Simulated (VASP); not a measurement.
# BaTiO3 (P1) in VASP: a series of runs, part 2 of 2

VASP 6.6.1. The steps go on from the part before.

## (3) Single point, r2SCAN+U

File POSCAR:

```
BaTiO3
1.0
    3.9998000000      0.0000000000      0.0000000000
    0.0000000000      3.9998000000      0.0000000000
    0.0000000000      0.0000000000      8.0360000000
Ba Ti O
2 2 6
Direct
    0.9993338700      0.0014896700      0.0020579800
    0.0006661300      0.9985103300      0.4979420200
    0.4893534700      0.4978615600      0.2399223900
    0.5106465300      0.5021384400      0.7420776100
    0.5027900500      0.5020959900      0.0107726400
    0.4972099500      0.4979040100      0.5052273600
    0.5056745700      0.0016777200      0.2580984100
    0.4943254300      0.9983222800      0.7569015900
    0.0077650300      0.4997120000      0.2626403600
    0.9922349700      0.5002880000      0.7523596400
```

File INCAR.step1:

```
SYSTEM = BaTiO3
PREC = Accurate
ENCUT = 660
ISMEAR = -1
SIGMA = 0.05
LREAL = .FALSE.
LASPH = .TRUE.
NELM = 200
LMAXMIX = 4
LDAU = .TRUE.
LDAUTYPE = 2
LDAUL = -1 2 -1
LDAUU = 0 1 0
LDAUJ = 0 0 0
NBANDS = 51
GGA = PE
ALGO = Normal
EDIFF = 1E-5
LWAVE = .TRUE.
LCHARG = .FALSE.
GGA_COMPAT = .FALSE.
KPAR = 4
```

File INCAR.step2:

```
SYSTEM = BaTiO3
PREC = Accurate
ENCUT = 660
EDIFF = 1E-6
ISMEAR = -1
SIGMA = 0.05
LREAL = .FALSE.
LASPH = .TRUE.
NELM = 200
ALGO = Normal
ISIF = 2
LWAVE = .FALSE.
LCHARG = .FALSE.
LMAXMIX = 4
LDAU = .TRUE.
LDAUTYPE = 2
LDAUL = -1 2 -1
LDAUU = 0 1 0
LDAUJ = 0 0 0
LDAUPRINT = 1
METAGGA = R2SCAN
LMIXTAU = .TRUE.
NBANDS = 51
ISTART = 1
GGA_COMPAT = .FALSE.
KPAR = 4
```

File KPOINTS:

```
regular mesh
0
G
  7 7 4
  0 0 0
```

Potentials or basis: VASP PAW PBE potentials, release 64 (Ba_sv, Ti_sv, O).

Run with:

```console
$ cat potpaw_PBE.64/Ba_sv/POTCAR potpaw_PBE.64/Ti_sv/POTCAR potpaw_PBE.64/O/POTCAR > POTCAR
$ cp INCAR.step1 INCAR
$ mpirun -np 4 vasp_std > vasp.out
$ cp INCAR.step2 INCAR
$ mpirun -np 4 vasp_std > vasp.out
```

OUTCAR:

```text
SYSTEM = BaTiO3
   PREC = Accurate
   ENCUT = 660
   EDIFF = 1E-6
   ISMEAR = -1
   LREAL = .FALSE.
   LASPH = .TRUE.
   NELM = 200
   ISIF = 2
   METAGGA = R2SCAN
   ISTART = 1

 ion  position               nearest neighbor table
   1  0.999  0.001  0.002-   8 2.79   5 2.82   5 2.82   8 2.82  10 2.83  10 2.84   5 2.84   5 2.84
                             7 2.85   7 2.89   9 2.89   9 2.90   3 3.38   3 3.40   3 3.43   3 3.45
   2  0.001  0.999  0.498-   9 2.75   9 2.76   7 2.76   7 2.79   6 2.82   6 2.82   6 2.84   6 2.84
                            10 2.86  10 2.87   8 2.87   8 2.90   4 3.41   4 3.43   4 3.46   4 3.47
   3  0.489  0.498  0.240-   5 1.84   9 1.93   7 1.99   7 2.02   9 2.08   6 2.13   1 3.38   1 3.40
[... 1595 lines left out ...]
 VOLUME and BASIS-vectors are now :
 -----------------------------------------------------------------------------
  energy-cutoff  :      660.00
  volume of cell :      128.56
      direct lattice vectors                 reciprocal lattice vectors
     3.999800000  0.000000000  0.000000000     0.250012501  0.000000000  0.000000000
     0.000000000  3.999800000  0.000000000     0.000000000  0.250012501  0.000000000
     0.000000000  0.000000000  8.036000000     0.000000000  0.000000000  0.124440020

 POSITION                                       TOTAL-FORCE (eV/Angst)
 -----------------------------------------------------------------------------------
      3.99714      0.00596      0.01654        -0.016334     -0.037857     -0.208619
      0.00266      3.99384      4.00146         0.009507      0.039472      0.079976
      1.95732      1.99135      1.92802         0.064493      0.003391      1.310954
      2.04248      2.00845      5.96334        -0.054466     -0.003621     -0.568037
      2.01106      2.00828      0.08657        -0.076761     -0.049182     -0.544364
      1.98874      1.99152      4.06001         0.108123      0.059000      0.787964
      2.02260      0.00671      2.07408        -0.058093     -0.027066     -0.438605
      1.97720      3.99309      6.08246         0.048869      0.020589      0.020932
      0.03106      1.99875      2.11058        -0.019759      0.025068     -0.699446
      3.96874      2.00105      6.04596        -0.005579     -0.029794      0.259245
 -----------------------------------------------------------------------------------
    total drift:                                0.008826      0.000959      0.014132

  FREE ENERGIE OF THE ION-ELECTRON SYSTEM (eV)
  ---------------------------------------------------
  free  energy   TOTEN  =      -147.1145570509 eV

  energy  without entropy=     -147.1145570509  energy(sigma->0) =     -147.11455705
```

OUTCAR.step1:

```text
SYSTEM = BaTiO3
   PREC = Accurate
   ENCUT = 660
   ISMEAR = -1
   LREAL = .FALSE.
   LASPH = .TRUE.
[... 1557 lines left out ...]
      1.97720      3.99309      6.08246         0.028612      0.021041      0.046675
      0.03106      1.99875      2.11058        -0.026564      0.026573     -0.618639
      3.96874      2.00105      6.04596         0.001150     -0.031063      0.267437
 -----------------------------------------------------------------------------------
    total drift:                                0.000033      0.000005      0.001608

  FREE ENERGIE OF THE ION-ELECTRON SYSTEM (eV)
  ---------------------------------------------------
  free  energy   TOTEN  =       -78.5431718305 eV

  energy  without entropy=      -78.5431718304  energy(sigma->0) =      -78.54317183
```

Run time: 23 min. Hardware: 4 MPI ranks of Oxide Virtual Turin-like, shared host; peak memory 0.83 GiB.

Results:

```yaml
Free_energy: -147.1146 eV
Pressure: 2.5 GPa
Largest_force: 1.313 eV/Å
Band_gap_on_the_k_mesh: 2.51 eV
```

Forces on the atoms (eV/Å):
```
Ba  -0.016 -0.038 -0.209
Ba   0.010  0.039  0.080
Ti   0.064  0.003  1.311
Ti  -0.054 -0.004 -0.568
O   -0.077 -0.049 -0.544
O    0.108  0.059  0.788
O   -0.058 -0.027 -0.439
O    0.049  0.021  0.021
O   -0.020  0.025 -0.699
O   -0.006 -0.030  0.259
```

Levels at points of the mesh, in eV from the valence-band top:
| k point | band 36 | band 37 | band 38 | band 39 | band 40 | band 41 | band 42 | band 43 | band 44 | band 45 |
| --- | --- | --- | --- | --- | --- | --- | --- | --- | --- | --- |
| (0.00, 0.00, 0.00) | -0.72 | -0.68 | -0.28 | -0.27 | -0.23 | 2.51 | 2.64 | 2.72 | 2.73 | 4.21 |
| (0.00, 0.00, 0.50) | -1.14 | -0.57 | -0.54 | -0.44 | -0.39 | 2.56 | 2.61 | 3.37 | 3.39 | 3.60 |

Eigenvalues of the final occupation matrices:
```tsv
site	spin	trace	eigenvalues
site 3 d	1	0.84	0.11 0.12 0.12 0.24 0.26
site 3 d	2	0.84	0.11 0.12 0.12 0.24 0.26
site 4 d	1	0.82	0.11 0.11 0.12 0.24 0.24
site 4 d	2	0.82	0.11 0.11 0.12 0.24 0.24
```

Caveat: the PAW data sets were made with another functional, which shifts forces and pressure a little; spin-orbit coupling is left out, which moves the levels of the heavy elements.
